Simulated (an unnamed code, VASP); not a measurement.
Two plane-wave programs on Tl

POSCAR

```
Tl
1.0
   -2.0350082637      2.0350082637      2.0350082637
    2.0350082637     -2.0350082637      2.0350082637
    2.0350082637      2.0350082637     -2.0350082637
Tl
1
Direct
    0.0000000000      0.0000000000      0.0000000000
```

INCAR.step1

```
SYSTEM = Tl
ALGO = Normal ; EDIFF = 1E-4
ENCUT = 520 ; GGA = PE
ISMEAR = -1 ; LASPH = .TRUE.
LCHARG = .FALSE. ; LREAL = .FALSE.
LWAVE = .TRUE. ; NBANDS = 12
NELM = 80 ; PREC = Accurate
SIGMA = 0.1
```

INCAR.step2

```
SYSTEM = Tl
ALGO = Normal ; EDIFF = 1E-6
ENCUT = 520 ; ISIF = 2
ISMEAR = -1 ; ISTART = 1
LASPH = .TRUE. ; LCHARG = .FALSE.
LMIXTAU = .TRUE. ; LREAL = .FALSE.
LWAVE = .FALSE. ; METAGGA = R2SCAN
NBANDS = 12 ; NELM = 80
PREC = Accurate ; SIGMA = 0.1
```

KPOINTS

```
k-points
0
G
  13 13 13
  0 0 0
```

Input for the unnamed code:

```yaml
crystal:
  lattice:
    - [-2.0350082637, 2.0350082637, 2.0350082637]
    - [2.0350082637, -2.0350082637, 2.0350082637]
    - [2.0350082637, 2.0350082637, -2.0350082637]
  atoms:
    - { symbol: Tl, position: [0.0, 0.0, 0.0] }
hamiltonian:
  xc: r2scan
  pseudopotentials:
    kind: paw
    paw:
      Tl: "pseudopotentials/Tl.paw"
basis:
  ecutwfc: 500
  fft_grid_basis: typed
kpoints:
  mp_grid: { grid: [13, 13, 13], shift: [0, 0, 0] }
magnetization:
  spin_polarized: false
scf:
  occupations: { method: fermi_dirac, width: 0.1 }
  lower_state_search: "off"
output:
  stress: true
  write_density: true
  write_potential: true
  elf: true
  volumetric_format: npy
```

Alike in both runs: task single point; functional r2SCAN; k mesh 13 × 13 × 13; occupations fermi-dirac, width 0.1 eV; no spin polarisation.

```csv
,VASP,unnamed code
version,VASP 6.6.1,unnamed code
potentials or method,"VASP PAW PBE potentials, release 64 (Tl_d)","plane waves (500 eV) with PAW, scalar-relativistic"
plane-wave cutoff (eV),520,500
valence electrons in the cell,13,13
```

VASP gave:

- pressure (GPa): -2.7

Problem. Estimate the unnamed code's values.

Solution. Pressure (GPa): -2.6.

VASP's potentials were made for PBE, not for r2SCAN. The functional is the same, so the differences come from potentials, cutoffs and numerics.

Spin-orbit coupling is off throughout.

Cost of the runs:

- unnamed code: 8.4 s of wall time on 1 thread of an Intel Xeon Platinum 8259CL (Skylake/Cascade Lake), started by `dft run input.yaml --threads 1 --pin off --max-ram 3584MiB --backend cpu --events-out ev --progress --plain --runs-dir out`.

Each time is that of a single run on a host shared with other jobs, which can slow it. A run may also have computed things that aren't shown. The unnamed code was a development build. These times show the scale of the cost.
